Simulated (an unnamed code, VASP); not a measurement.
W4C in VASP and in the unnamed code

```
W C
1.0
     3.15453    0.00000    0.00000
     0.00000    3.15453    0.00000
     0.00000    0.00000   21.59763
W C
4 1
Direct
  0.50000 0.50000 0.18521
  0.00000 0.00000 0.25824
  0.50000 0.50000 0.33393
  0.00000 0.00000 0.39808
  0.00000 0.33333 0.58931
```

Alike in both runs: task single point; functional PBEsol; k mesh 8 × 8 × 1; occupations gaussian, width 0.1 eV; collinear spin.

|  | VASP | unnamed code |
| --- | --- | --- |
| version | VASP 6.6.1 | unnamed code |
| potentials or method | VASP PAW PBE potentials, release 64 (W_sv, C) | scalar-relativistic, plane waves, PAW |
| plane-wave cutoff (eV) | 520 | 420 |
| valence electrons in the cell | 60 | 60 |

```csv
,VASP,unnamed code,unnamed code less VASP
gap on the k mesh at the Fermi level (eV),none,none,-
rms of the force components (eV/Å),0.737,0.739,+0.0018
net moment per atom (μB),0.43,0.43,0.000
size of the moment on the site where the two differ most (μB),0.96,1.74,+0.780
```

VASP's potentials were made for PBE, not for PBEsol, and the unnamed code warns of the same on its side. Site moments also hang on the region over which each program counts them. Atom by atom the forces differ by 0.017 eV/Å (rms over components). A gap of «none» marks a metal or a gap that the smearing closes. The unnamed code's warnings: vacuum density over bound.

Spin-orbit coupling is off throughout.

Run times:

- unnamed code: 70 s of wall time on 1 thread of an Arm Neoverse V1, started by `dft run input.yaml --threads 1 --pin off --max-ram 3072MiB --backend cpu --events-out ev --progress --plain --runs-dir out`.

Each time is that of a single run on a shared host, so it is rough. A run may also have computed things that aren't shown. The unnamed code was a development build. These times show the scale of the cost.
